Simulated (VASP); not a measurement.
# SiO2 (P1) in VASP: notebook

Runs on SiO2. Level: PBE. Tasks: single point.

Everything below comes from runs of VASP 6.6.1. Logs are shortened: lines on timing, memory, paths and dates and some standing lists are left out, and cuts for length are marked.

## 1. The cell of the first run

The typed cell holds 9 atoms: a = 5.018 Å, b = 5.018 Å, c = 5.507 Å, α = 90.00°, β = 90.00°, γ = 60.00°.

## 2. Single point, PBE

Contents of INCAR:

```
  ALGO = Normal
  EDIFF = 1E-6
  ENCUT = 600
  GGA = PE
  GGA_COMPAT = F
  ISIF = 2
  ISMEAR = 0
  LASPH = T
  LCHARG = T
  LELF = T
  LREAL = F
  LVHAR = T
  LWAVE = F
  NBANDS = 34
  NELM = 120
  PREC = Accurate
  SIGMA = 0.05
```

Contents of KPOINTS:

```
k-points
0
Gamma
  6 6 4
```

Contents of POSCAR:

```
SiO2
1.0
    4.3460005733     -2.5090481314      0.0000954072
    4.3460005733      2.5090481314      0.0000954072
    0.0001211699      0.0000000000      5.5073457183
Si O
3 6
Direct
    0.4761249675      0.0001220523      0.1666680727
    0.5236816297      0.4763183703      0.5000000000
    0.9998779477      0.5238750325      0.8333319273
    0.3535024018      0.5369881406      0.6574050537
    0.9391014537      0.3658021505      0.5791083048
    0.6828544821      0.1095551789      0.3240660516
    0.2553218301      0.2077564167     -0.0092021646
    0.5116684920      0.6951542308      0.2457693027
    0.8409002159      0.7933348025      0.9123765210
```

Potentials or basis: VASP PAW PBE potentials, release 64 (Si, O).

The run is started by

```bash
> cat potpaw_PBE.64/Si/POTCAR potpaw_PBE.64/O/POTCAR > POTCAR
> mpirun -np 1 vasp_std > vasp.out
```

OUTCAR:

```text
EDIFF = 1E-6
   ENCUT = 600
   GGA = PE
   ISIF = 2
   ISMEAR = 0
   LASPH = T
   LREAL = F
   NELM = 120
   PREC = Accurate

 ion  position               nearest neighbor table
   1  0.476  0.000  0.167-   7 1.45   8 1.51   6 1.64   9 2.12   3 3.12   3 3.12   2 3.12   2 3.12

   2  0.524  0.476  0.500-   4 1.15   8 1.76   6 1.87   5 1.92   1 3.12   3 3.12   1 3.12   3 3.12

   3  1.000  0.524  0.833-   9 1.26   7 1.70   5 1.71   4 2.05   1 3.12   1 3.12   2 3.12   2 3.12

   4  0.354  0.537  0.657-   2 1.15   3 2.05
   5  0.939  0.366  0.579-   3 1.71   2 1.92
   6  0.683  0.110  0.324-   1 1.64   2 1.87
   7  0.255  0.208  0.991-   1 1.45   3 1.70
   8  0.512  0.695  0.246-   1 1.51   2 1.76
   9  0.841  0.793  0.912-   3 1.26   1 2.12

 -----------------------------------------------------------------------------
|                                                                             |
|           W    W    AA    RRRRR   N    N  II  N    N   GGGG   !!!           |
|           W    W   A  A   R    R  NN   N  II  NN   N  G    G  !!!           |
|           W    W  A    A  R    R  N N  N  II  N N  N  G       !!!           |
|           W WW W  AAAAAA  RRRRR   N  N N  II  N  N N  G  GGG   !            |
|           WW  WW  A    A  R   R   N   NN  II  N   NN  G    G                |
|           W    W  A    A  R    R  N    N  II  N    N   GGGG   !!!           |
|                                                                             |
|     The distance between some ions is very small. Please check the          |
|     nearest-neighbor list in the OUTCAR file.                               |
|     I HOPE YOU KNOW WHAT YOU ARE DOING!                                     |
|                                                                             |
 -----------------------------------------------------------------------------

  LATTYP: Found a base centered monoclinic cell.
 ALAT       =     8.6920011487
 B/A-ratio  =     0.5773234698
 C/A-ratio  =     0.6336107906
 COS(beta)  =    -0.0000439544

  Lattice vectors:

 A1 = (  -4.3460005733,   2.5090481314,  -0.0000954072)
 A2 = (  -4.3460005733,  -2.5090481314,  -0.0000954072)
 A3 = (   0.0001211699,   0.0000000000,   5.5073457183)

Analysis of symmetry for initial positions (statically):
=====================================================================
 Subroutine PRICEL returns:
 Original cell was already a primitive cell.

 Routine SETGRP: Setting up the symmetry group for a
 base centered monoclinic supercell.

 Subroutine GETGRP returns: Found  1 space group operations
 (whereof  1 operations were pure point group operations)
 out of a pool of  4 trial point group operations.

The static configuration has the point symmetry C_1 .

Analysis of symmetry for dynamics (positions and initial velocities):
=====================================================================
 Subroutine PRICEL returns:
 Original cell was already a primitive cell.

 Routine SETGRP: Setting up the symmetry group for a
 base centered monoclinic supercell.

 Subroutine GETGRP returns: Found  1 space group operations
 (whereof  1 operations were pure point group operations)
 out of a pool of  4 trial point group operations.

The dynamic configuration has the point symmetry C_1 .

 Subroutine INISYM returns: Found  1 space group operations
 (whereof  1 operations are pure point group operations),
 and found     1 'primitive' translations

----------------------------------------------------------------------------------------

                                     Primitive cell

  volume of cell :     120.1078

  direct lattice vectors                    reciprocal lattice vectors
     4.346000573 -2.509048131  0.000095407     0.115048305 -0.199278760 -0.000002531
     4.346000573  2.509048131  0.000095407     0.115048305  0.199278760 -0.000002531
     0.000121170  0.000000000  5.507345718    -0.000003986  0.000000000  0.181575672

  length of vectors
     5.018270969  5.018270969  5.507345720     0.230104621  0.230104621  0.181575672

  position of ions in fractional coordinates (direct lattice)
     0.476124967  0.000122052  0.166668073
     0.523681630  0.476318370  0.500000000
     0.999877948  0.523875033  0.833331927
     0.353502402  0.536988141  0.657405054
     0.939101454  0.365802151  0.579108305
     0.682854482  0.109555179  0.324066052
     0.255321830  0.207756417  0.990797835
     0.511668492  0.695154231  0.245769303
     0.840900216  0.793334802  0.912376521

  ion indices of the primitive-cell ions
   primitive index   ion index
                 1           1
                 2           2
                 3           3
                 4           4
                 5           5
                 6           6
                 7           7
                 8           8
                 9           9

----------------------------------------------------------------------------------------

 KPOINTS: k-points

Automatic generation of k-mesh.
 Grid dimensions read from file:
 generate k-points for:    6    6    4

 Generating k-lattice:

  Cartesian coordinates                     Fractional coordinates (reciprocal lattice)
     0.019174718 -0.033213127 -0.000000422     0.166666667 -0.000000000 -0.000000000
     0.019174718  0.033213127 -0.000000422    -0.000000000  0.166666667 -0.000000000
    -0.000000997  0.000000000  0.045393918     0.000000000  0.000000000  0.250000000

  Length of vectors
     0.038350770  0.038350770  0.045393918

  Shift w.r.t. Gamma in fractional coordinates (k-lattice)
     0.000000000  0.000000000  0.000000000

 Subroutine IBZKPT returns following result:
 ===========================================

 Found     76 irreducible k-points:

 Following reciprocal coordinates:
            Coordinates               Weight
  0.000000  0.000000  0.000000      1.000000
  0.166667  0.000000 -0.000000      2.000000
 -0.000000 -0.166667  0.000000      2.000000
  0.333333  0.000000 -0.000000      2.000000
 -0.000000 -0.333333  0.000000      2.000000
  0.500000 -0.000000 -0.000000      1.000000
[... 16 lines left out ...]
 -0.000000 -0.166667 -0.250000      2.000000
  0.333333  0.000000  0.250000      2.000000
 [... further k-points ...]
   k-points           NKPTS =     76   k-points in BZ     NKDIM =     76   number of bands    NBANDS=     34
   number of dos      NEDOS =    301   number of ions     NIONS =      9
   total plane-waves  NPLWV =  76800
   dimension x,y,z NGX =    40 NGY =   40 NGZ =   48
   dimension x,y,z NGXF=    80 NGYF=   80 NGZF=   96
   ions per type =               3   6
   NGX,Y,Z   is equivalent  to a cutoff of  13.25, 13.25, 14.49 a.u.
   NGXF,Y,Z  is equivalent  to a cutoff of  26.50, 26.50, 28.98 a.u.
 SYSTEM =  unknown system
   PREC   = accura    normal or accurate (medium, high low for compatibility)
   ISTART =      0    job   : 0-new  1-cont  2-samecut
   ICHARG =      2    charge: 1-file 2-atom 10-const
   ISPIN  =      1    spin polarized calculation?
   LNONCOLLINEAR =      F non collinear calculations
   LSORBIT =      F    spin-orbit coupling
   LASPH  =      T    aspherical Exc in radial PAW
   ENCUT  =  600.0 eV  44.10 Ry    6.64 a.u.  10.02 10.02 11.00*2*pi/ulx,y,z
   NELM   =    120;   NELMIN=  2; NELMDL= -5     # of ELM steps
   EDIFF  = 0.1E-05   stopping-criterion for ELM
   LREAL  =      F    real-space projection
   EDIFFG = 0.1E-04   stopping-criterion for IOM
   NSW    =      0    number of steps for IOM
   IBRION =     -1    ionic relax: 0-MD 1-quasi-New 2-CG
   NFREE  =      0    steps in history (QN), initial steepest desc. (CG)
   ISIF   =      2    stress and relaxation
   ISYM   =      2    0-nonsym 1-usesym 2-fastsym
   POTIM  = 0.5000    time-step for ionic-motion
   TEBEG  =    0.0;   TEEND  =   0.0 temperature during run
   PSTRESS=    0.0 pullay stress
   NELECT =      48.0000    total number of electrons
   NUPDOWN=      -1.0000    fix difference up-down
   EMIN   =  10.00;   EMAX   =-10.00  energy-range for DOS
   EFERMI =   0.00;   METHOD = LEGACY
   ISMEAR =     0;   SIGMA  =   0.05  broadening in eV -4-tet -1-fermi 0-gaus
   EFERMI_NEDOS =   21; number of points for ismear=-14 and -15
   IALGO  =     38    algorithm
   IMIX   =      4    mixing-type and parameters
     AMIX     =   0.40;   BMIX     =  1.00
     AMIX_MAG =   1.60;   BMIX_MAG =  1.00
  volume/ion in A,a.u.               =      13.35        90.06
  Fermi-wavevector in a.u.,A,eV,Ry     =   1.205864  2.278752 19.784329  1.454107
  Thomas-Fermi vector in A             =   2.341548
   LORBIT       =      0    0 simple, 1 ext, 2 COOP (PROOUT), +10 PAW based schemes
   GGA     = PE    functional components
   LHFCALC =     F    Hartree Fock is set to
   AEXX    =    0.0000 exact exchange contribution
   IVDW    =     0    specifies the selected vdW correction
   LEPSILON=     F    determine dielectric tensor
   LRPA    =     F    only Hartree local field effects (RPA)
 non-spin polarized calculation
 Gauss-broadening in eV      SIGMA  =   0.05
  energy-cutoff  :      600.00
  volume of cell :      120.11
 maximum number of plane-waves:      4044
   NGX = 21   NGY = 21   NGZ = 21

 number of electron      47.9999995 magnetization

 Free energy of the ion-electron system (eV)
  ---------------------------------------------------
  ext. energy  EPLUGINS =         0.00000000
  ---------------------------------------------------
  free energy    TOTEN  =       -53.74913685 eV

  energy without entropy =      -53.74913685  energy(sigma->0) =      -53.74913685

 E-fermi :   1.3387     XC(G=0):  -8.9028

 val. band max:        1.0364181536   @ k =   0.5000  -0.0000  -0.0000
 cond. band min:       5.3155828661   @ k =   0.0000   0.0000   0.0000
 fundamental gap:      4.2791647125
 Fermi energy:         1.3386728911

 k-point     1 :       0.0000    0.0000    0.0000
  band No.  band energies     occupation
      1     -19.0746      2.00000
      2     -18.3543      2.00000
      3     -17.5364      2.00000
      4     -17.4186      2.00000
      5     -15.7461      2.00000
      6     -15.2401      2.00000
[... 26 lines left out ...]
     33      12.2918      0.00000
     34      13.0154      0.00000

 k-point     2 :       0.1667    0.0000   -0.0000
  band No.  band energies     occupation
      1     -19.0234      2.00000
      2     -18.3476      2.00000
      3     -17.6774      2.00000
      4     -17.3461      2.00000
      5     -15.7511      2.00000
      6     -15.2500      2.00000
[... 26 lines left out ...]
     33      12.3448      0.00000
     34      12.6106      0.00000

 k-point     3 :      -0.0000   -0.1667    0.0000
  band No.  band energies     occupation
      1     -19.0219      2.00000
      2     -18.3634      2.00000
      3     -17.6398      2.00000
      4     -17.3573      2.00000
      5     -15.7880      2.00000
      6     -15.2290      2.00000
[... 26 lines left out ...]
     33      12.2059      0.00000
     34      12.9856      0.00000
[... 704 lines left out ...]
 k-point    23 :      -0.0000   -0.1667   -0.2500
  band No.  band energies     occupation
      1     -18.9758      2.00000
      2     -18.4233      2.00000
      3     -17.6511      2.00000
      4     -17.3405      2.00000
      5     -15.8062      2.00000
      6     -15.1969      2.00000
[... 26 lines left out ...]
     33      12.2289      0.00000
     34      12.8831      0.00000

 k-point    24 :       0.3333    0.0000    0.2500
  band No.  band energies     occupation
      1     -18.8616      2.00000
      2     -18.3960      2.00000
      3     -17.8485      2.00000
      4     -17.3172      2.00000
      5     -15.7748      2.00000
      6     -15.2479      2.00000
[... 26 lines left out ...]
     33      11.9978      0.00000
     34      12.3983      0.00000

 [... further k-points ...]

------------------------ aborting loop because EDIFF is reached ----------------------------------------

  FORCE on cell =-STRESS in cart. coord.  units (eV):
  Direction    XX          YY          ZZ          XY          YZ          ZX
  --------------------------------------------------------------------------------------
  -------------------------------------------------------------------------------------
  Total       13.3117682     45.5873334     40.3232567      2.6410836     28.4488361    -16.2288761
  in kB      177.5723002    608.1121280    537.8919892     35.2307290    379.4931827   -216.4850553
  external PRESSURE =     441.1921392 kB  Pullay stress =       0.0000000 kB

 VOLUME and BASIS-vectors are now :
 -----------------------------------------------------------------------------
  energy-cutoff  :      600.00
  volume of cell :      120.11
      direct lattice vectors                 reciprocal lattice vectors
     4.346000573 -2.509048131  0.000095407     0.115048305 -0.199278760 -0.000002531
     4.346000573  2.509048131  0.000095407     0.115048305  0.199278760 -0.000002531
     0.000121170  0.000000000  5.507345718    -0.000003986  0.000000000  0.181575672

 POSITION                                       TOTAL-FORCE (eV/Angst)
 -----------------------------------------------------------------------------------
      2.06979     -1.19431      0.91794         5.674945     -5.724377      3.053582
      4.34606     -0.11884      2.75377        26.391417    -34.285138    -46.072781
      6.62233     -1.19431      4.58959       -11.003061    -29.281505    -14.382379
      3.87015      0.46037      3.62064       -25.406281     30.220368     43.887286
      5.67118     -1.43844      3.18947        -0.791141      2.557274      1.750974
      3.44385     -1.43844      1.78482        -0.138183      2.971719      1.462441
      2.01266     -0.11934      5.45671        -0.678516      7.252174     -4.760330
      5.24488      0.46037      1.35365        -4.400541     -1.366035      2.601443
      7.10250     -0.11934      5.02493        10.351360     27.655519     12.459764
 -----------------------------------------------------------------------------------
    total drift:                               -0.000849      0.001958      0.001518

  FREE ENERGIE OF THE ION-ELECTRON SYSTEM (eV)
  ---------------------------------------------------
  free  energy   TOTEN  =       -53.7491368544 eV

  energy  without entropy=      -53.7491368544  energy(sigma->0) =      -53.74913685
```

Run time: 8.1 min. Hardware: 1 thread of Oxide Virtual Turin-like, shared host; peak memory 0.4 GiB.

What came out:

* Free energy: -53.7491 eV
* Pressure: 44.1 GPa
* Largest force: 63.203 eV/Å
* Band gap on the k mesh: 4.28 eV (least direct gap 4.47 eV)

Forces on the atoms (eV/Å):
```
Si    5.675  -5.724   3.054
Si   26.391 -34.285 -46.073
Si  -11.003 -29.282 -14.382
O   -25.406  30.220  43.887
O    -0.791   2.557   1.751
O    -0.138   2.972   1.462
O    -0.679   7.252  -4.760
O    -4.401  -1.366   2.601
O    10.351  27.656  12.460
```

Stress tensor (GPa, compression positive):
```
 17.76   3.52 -21.65
  3.52  60.81  37.95
-21.65  37.95  53.79
```

Caveat: the cell differs from its parent crystal (all O atoms moved -0.500 Å, as atom 4 towards its neighbour atom 9 (O) at 2.633 Å); atoms lie so close that the PAW spheres overlap strongly, which falsifies energies and pressures; the stress differs along the axes, from 18 to 61 GPa; forces of over 1 eV/Å act on the atoms, so gaps and moduli don't describe the material at rest. A k mesh can miss the band edges.

(Part 1 of 2 ends here.)
